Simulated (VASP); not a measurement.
# NbAsO5 (P4/n) in VASP: single point with PBE

Aim: the single point of NbAsO5 with PBE.

Program: VASP 6.6.1. These are calculated values, not measurements. Logs are shortened: lines on timing, memory, paths and dates and some standing lists are left out, and cuts for length are marked.

### Step 1. The cell of the first run

Symmetry: P4/n, No. 85, tetragonal system. Conventional cell: a = 6.512 Å, b = 6.512 Å, c = 4.180 Å, α = 90.00°, β = 90.00°, γ = 90.00°. Within 2.5 Å of Nb (site symmetry 4) lie 6 O at 1.77 to 2.41 Å. Within 2.5 Å of O (site symmetry 4) lie 2 Nb at 1.77 to 2.41 Å. Within 2.1 Å of O (site symmetry 1) lie 1 As at 1.55 Å and 1 Nb at 2.02 Å. As (site symmetry -4) has 4 O at 1.55 Å within 2.1 Å.

### Step 2. Single point, PBE

File INCAR:

```
PREC     = Accurate       # precision mode
ENCUT    = 700            # plane-wave cutoff, eV
EDIFF    = 1E-6           # SCF threshold, eV
ISMEAR   = 1              # smearing method
SIGMA    = 0.0544         # smearing width, eV
LREAL    = False          # projectors in reciprocal space
LASPH    = True           # aspherical terms in the spheres
NELM     = 120            # most SCF steps
ALGO     = Normal         # electronic algorithm
ISIF     = 2              # what is computed and relaxed
LWAVE    = False          # write WAVECAR
LCHARG   = False          # write CHGCAR
GGA      = PE             # functional
NBANDS   = 71             # bands
GGA_COMPAT= False
```

File KPOINTS:

```
regular mesh
0
Gamma
  4 4 6
```

File POSCAR:

```
NbAsO5
1.0
    6.5118750000      0.0000000000      0.0000000000
    0.0000000000      6.5118750000      0.0000000000
    0.0000000000      0.0000000000      4.1801760000
Nb O As
2 10 2
Direct
    0.2500000000      0.2500000000      0.7818000000
    0.7500000000      0.7500000000      0.2182000000
    0.2500000000      0.2500000000      0.2058000000
    0.7500000000      0.7500000000      0.7942000000
    0.7694000000      0.4443000000      0.2866000000
    0.0557000000      0.7694000000      0.2866000000
    0.7306000000      0.0557000000      0.2866000000
    0.4443000000      0.7306000000      0.2866000000
    0.2306000000      0.5557000000      0.7134000000
    0.9443000000      0.2306000000      0.7134000000
    0.2694000000      0.9443000000      0.7134000000
    0.5557000000      0.2694000000      0.7134000000
    0.2500000000      0.7500000000      0.5000000000
    0.7500000000      0.2500000000      0.5000000000
```

Potentials or basis: VASP PAW PBE potentials, release 64 (Nb_sv, O, As_d).

Started as:

```bash
$ cat potpaw_PBE.64/Nb_sv/POTCAR potpaw_PBE.64/O/POTCAR potpaw_PBE.64/As_d/POTCAR > POTCAR
$ mpirun -np 1 vasp_std > vasp.out
```

OUTCAR:

```text
PREC = Accurate
   ENCUT = 700
   EDIFF = 1E-6
   ISMEAR = 1
   LREAL = False
   LASPH = True
   NELM = 120
   ISIF = 2
   GGA = PE

 ion  position               nearest neighbor table
   1  0.250  0.250  0.782-   3 1.77   9 2.02  10 2.02  11 2.02  12 2.02   3 2.41
   2  0.750  0.750  0.218-   4 1.77   5 2.02   6 2.02   7 2.02   8 2.02   4 2.41
   3  0.250  0.250  0.206-   1 1.77   1 2.41
   4  0.750  0.750  0.794-   2 1.77   2 2.41
   5  0.769  0.444  0.287-  14 1.55   2 2.02
   6  0.056  0.769  0.287-  13 1.55   2 2.02
   7  0.731  0.056  0.287-  14 1.55   2 2.02
   8  0.444  0.731  0.287-  13 1.55   2 2.02
   9  0.231  0.556  0.713-  13 1.55   1 2.02
  10  0.944  0.231  0.713-  14 1.55   1 2.02
  11  0.269  0.944  0.713-  13 1.55   1 2.02
  12  0.556  0.269  0.713-  14 1.55   1 2.02
  13  0.250  0.750  0.500-   6 1.55   8 1.55   9 1.55  11 1.55
  14  0.750  0.250  0.500-   5 1.55   7 1.55  10 1.55  12 1.55

  LATTYP: Found a simple tetragonal cell.
 ALAT       =     6.5118750000
 C/A-ratio  =     0.6419312410

  Lattice vectors:

 A1 = (   6.5118750000,   0.0000000000,   0.0000000000)
 A2 = (   0.0000000000,   6.5118750000,   0.0000000000)
 A3 = (   0.0000000000,   0.0000000000,   4.1801760000)

Analysis of symmetry for initial positions (statically):
=====================================================================
 Subroutine PRICEL returns:
 Original cell was already a primitive cell.

 Routine SETGRP: Setting up the symmetry group for a
 simple tetragonal supercell.

 Subroutine GETGRP returns: Found  8 space group operations
 (whereof  2 operations were pure point group operations)
 out of a pool of 16 trial point group operations.

The static configuration has the point symmetry S_2 .
 The point group associated with its full space group is C_4h.

Analysis of symmetry for dynamics (positions and initial velocities):
=====================================================================
 Subroutine PRICEL returns:
 Original cell was already a primitive cell.

 Routine SETGRP: Setting up the symmetry group for a
 simple tetragonal supercell.

 Subroutine GETGRP returns: Found  8 space group operations
 (whereof  2 operations were pure point group operations)
 out of a pool of 16 trial point group operations.
[... 135 lines left out ...]
   PSTRESS=    0.0 pullay stress
   NELECT =     116.0000    total number of electrons
   NUPDOWN=      -1.0000    fix difference up-down
   EMIN   =  10.00;   EMAX   =-10.00  energy-range for DOS
   EFERMI =   0.00;   METHOD = LEGACY
   ISMEAR =     1;   SIGMA  =   0.05  broadening in eV -4-tet -1-fermi 0-gaus
   EFERMI_NEDOS =   21; number of points for ismear=-14 and -15
   IALGO  =     38    algorithm
   IMIX   =      4    mixing-type and parameters
     AMIX     =   0.40;   BMIX     =  1.00
     AMIX_MAG =   1.60;   BMIX_MAG =  1.00
  volume/ion in A,a.u.               =      12.66        85.44
  Fermi-wavevector in a.u.,A,eV,Ry     =   1.421320  2.685906 27.485825  2.020151
  Thomas-Fermi vector in A             =   2.542142
   LORBIT       =      0    0 simple, 1 ext, 2 COOP (PROOUT), +10 PAW based schemes
   GGA     = PE    functional components
   LHFCALC =     F    Hartree Fock is set to
   AEXX    =    0.0000 exact exchange contribution
   IVDW    =     0    specifies the selected vdW correction
   LEPSILON=     F    determine dielectric tensor
   LRPA    =     F    only Hartree local field effects (RPA)
 non-spin polarized calculation
 Methfessel and Paxton  Order N= 1 SIGMA  =   0.05
  energy-cutoff  :      700.00
  volume of cell :      177.26
 maximum number of plane-waves:      7490
   NGX = 29   NGY = 29   NGZ = 19

 number of electron     116.0000040 magnetization

 Free energy of the ion-electron system (eV)
  ---------------------------------------------------
  ext. energy  EPLUGINS =         0.00000000
  ---------------------------------------------------
  free energy    TOTEN  =      -103.19996025 eV

  energy without entropy =     -103.20084265  energy(sigma->0) =     -103.20025439

 E-fermi :   1.7225     XC(G=0): -10.1849

 val. band max:        1.6936003238   @ k =   0.5000   0.0000   0.5000
 cond. band min:       5.2017267740   @ k =   0.5000   0.5000   0.0000
 fundamental gap:      3.5081264503
 Fermi energy:         1.7225293637

 k-point     1 :       0.0000    0.0000    0.0000
  band No.  band energies     occupation
      1     -52.9243      2.00000
      2     -52.9242      2.00000
      3     -33.2303      2.00000
      4     -33.2303      2.00000
      5     -33.2302      2.00000
      6     -33.2302      2.00000
[... 1741 lines left out ...]
     69      11.2606      0.00000
     70      11.2607      0.00000
 [bands above 70 left out]

------------------------ aborting loop because EDIFF is reached ----------------------------------------

  FORCE on cell =-STRESS in cart. coord.  units (eV):
  Direction    XX          YY          ZZ          XY          YZ          ZX
  --------------------------------------------------------------------------------------
  -------------------------------------------------------------------------------------
  Total       26.6296696     26.6296696     27.4446246      0.0000006      0.0000000      0.0000000
  in kB      240.6964486    240.6964486    248.0625474      0.0000056      0.0000000      0.0000000
  external PRESSURE =     243.1518149 kB  Pullay stress =       0.0000000 kB

 VOLUME and BASIS-vectors are now :
 -----------------------------------------------------------------------------
  energy-cutoff  :      700.00
  volume of cell :      177.26
      direct lattice vectors                 reciprocal lattice vectors
     6.511875000  0.000000000  0.000000000     0.153565601  0.000000000  0.000000000
     0.000000000  6.511875000  0.000000000     0.000000000  0.153565601  0.000000000
     0.000000000  0.000000000  4.180176000     0.000000000  0.000000000  0.239224377

 POSITION                                       TOTAL-FORCE (eV/Angst)
 -----------------------------------------------------------------------------------
      1.62797      1.62797      3.26806        -0.000000      0.000000      0.119520
      4.88391      4.88391      0.91211        -0.000000     -0.000000     -0.119520
      1.62797      1.62797      0.86028        -0.000000     -0.000000     -0.266280
      4.88391      4.88391      3.31990        -0.000000      0.000000      0.266280
      5.01024      2.89323      1.19804         0.519262      6.189511     -4.023244
      0.36271      5.01024      1.19804        -6.189511      0.519262     -4.023244
      4.75758      0.36271      1.19804        -0.519262     -6.189511     -4.023244
      2.89323      4.75758      1.19804         6.189511     -0.519262     -4.023244
      1.50164      3.61865      2.98214        -0.519262     -6.189511      4.023244
      6.14916      1.50164      2.98214         6.189511     -0.519262      4.023244
      1.75430      6.14916      2.98214         0.519262      6.189511      4.023244
      3.61865      1.75430      2.98214        -6.189511      0.519262      4.023244
      1.62797      4.88391      2.09009        -0.000000      0.000000     -0.000000
      4.88391      1.62797      2.09009        -0.000000      0.000000     -0.000000
 -----------------------------------------------------------------------------------
    total drift:                               -0.000000      0.000000     -0.000000

  FREE ENERGIE OF THE ION-ELECTRON SYSTEM (eV)
  ---------------------------------------------------
  free  energy   TOTEN  =      -103.1999602549 eV

  energy  without entropy=     -103.2008426545  energy(sigma->0) =     -103.20025439
```

OSZICAR:

```text
N       E                     dE             d eps       ncg     rms          rms(c)
DAV:   1     0.210431794829E+04    0.21043E+04   -0.63523E+04  5473   0.644E+03
DAV:   2     0.392944809554E+03   -0.17114E+04   -0.15825E+04  4192   0.189E+03
DAV:   3    -0.766531325703E+02   -0.46960E+03   -0.45162E+03  4098   0.407E+02
DAV:   4    -0.125013150418E+03   -0.48360E+02   -0.47871E+02  4544   0.124E+02
DAV:   5    -0.128842751314E+03   -0.38296E+01   -0.38219E+01  5840   0.328E+01    0.379E+01
DAV:   6    -0.103651494532E+03    0.25191E+02   -0.10833E+02  5208   0.652E+01    0.149E+01
DAV:   7    -0.103496323195E+03    0.15517E+00   -0.14845E+01  4936   0.196E+01    0.843E+00
DAV:   8    -0.103220474719E+03    0.27585E+00   -0.14095E+00  5296   0.785E+00    0.413E+00
DAV:   9    -0.103197583841E+03    0.22891E-01   -0.35663E-01  5248   0.389E+00    0.977E-01
DAV:  10    -0.103201990926E+03   -0.44071E-02   -0.99049E-02  5264   0.208E+00    0.614E-01
DAV:  11    -0.103199836202E+03    0.21547E-02   -0.10189E-02  4912   0.690E-01    0.333E-01
DAV:  12    -0.103199886004E+03   -0.49802E-04   -0.49694E-03  4840   0.392E-01    0.556E-02
DAV:  13    -0.103199942540E+03   -0.56536E-04   -0.29693E-04  4528   0.112E-01    0.234E-02
DAV:  14    -0.103199960653E+03   -0.18113E-04   -0.43078E-05  5000   0.466E-02    0.158E-02
DAV:  15    -0.103199960179E+03    0.47372E-06   -0.13475E-05  4376   0.236E-02    0.632E-03
DAV:  16    -0.103199960255E+03   -0.75823E-07   -0.84698E-07  2248   0.685E-03
   1 F= -.10319996E+03 E0= -.10320025E+03  d E =0.882400E-03
```

stdout:

```text
POSCAR found type information on POSCAR NbO As
 POSCAR found :  3 types and      14 ions
 scaLAPACK will be used
 LDA part: xc-table for (Slater+PW92), standard interpolation
 POSCAR, INCAR and KPOINTS ok, starting setup
 FFT: planning ... GRIDC
 FFT: planning ... GRID_SOFT
 FFT: planning ... GRID
 WAVECAR not read
 entering main loop
```

Run time: 14 min. Hardware: 1 thread of Intel Xeon Platinum 8375C at 2.90GHz (Ice Lake), shared host; peak memory 0.56 GiB.

What came out:

* Free energy: -103.2000 eV
* Pressure: 24.3 GPa
* Largest force: 7.400 eV/Å
* Band gap on the k mesh: 3.51 eV (least direct gap 3.72 eV)

Forces on the atoms (eV/Å):
```
Nb   0.000  0.000  0.120
Nb   0.000  0.000 -0.120
O    0.000  0.000 -0.266
O    0.000  0.000  0.266
O    0.519  6.190 -4.023
O   -6.190  0.519 -4.023
O   -0.519 -6.190 -4.023
O    6.190 -0.519 -4.023
O   -0.519 -6.190  4.023
O    6.190 -0.519  4.023
O    0.519  6.190  4.023
O   -6.190  0.519  4.023
As   0.000  0.000  0.000
As   0.000  0.000  0.000
```

Stress tensor (GPa, compression positive):
```
24.07  0.00  0.00
 0.00 24.07  0.00
 0.00  0.00 24.81
```

Levels at points of the mesh, in eV from the valence-band top:
| k point | band 56 | band 57 | band 58 | band 59 | band 60 | band 61 |
| --- | --- | --- | --- | --- | --- | --- |
| (0.00, 0.00, 0.00) | -0.59 | -0.59 | -0.01 | 3.77 | 4.03 | 4.28 |
| (0.50, 0.00, 0.00) | -0.79 | -0.39 | -0.39 | 3.76 | 3.76 | 3.98 |
| (0.50, 0.50, 0.00) | -0.69 | -0.51 | -0.51 | 3.51 | 3.51 | 3.92 |
| (0.00, 0.00, 0.50) | -0.11 | -0.05 | -0.05 | 3.71 | 4.12 | 5.25 |
| (0.50, 0.00, 0.50) | -0.45 | 0.00 | 0.00 | 3.79 | 3.79 | 5.08 |
| (0.50, 0.50, 0.50) | -0.56 | -0.16 | -0.16 | 3.65 | 3.65 | 5.02 |

Caveat: the cell stands under pressure; forces of over 1 eV/Å act on the atoms, so gaps and moduli don't describe the material at rest.
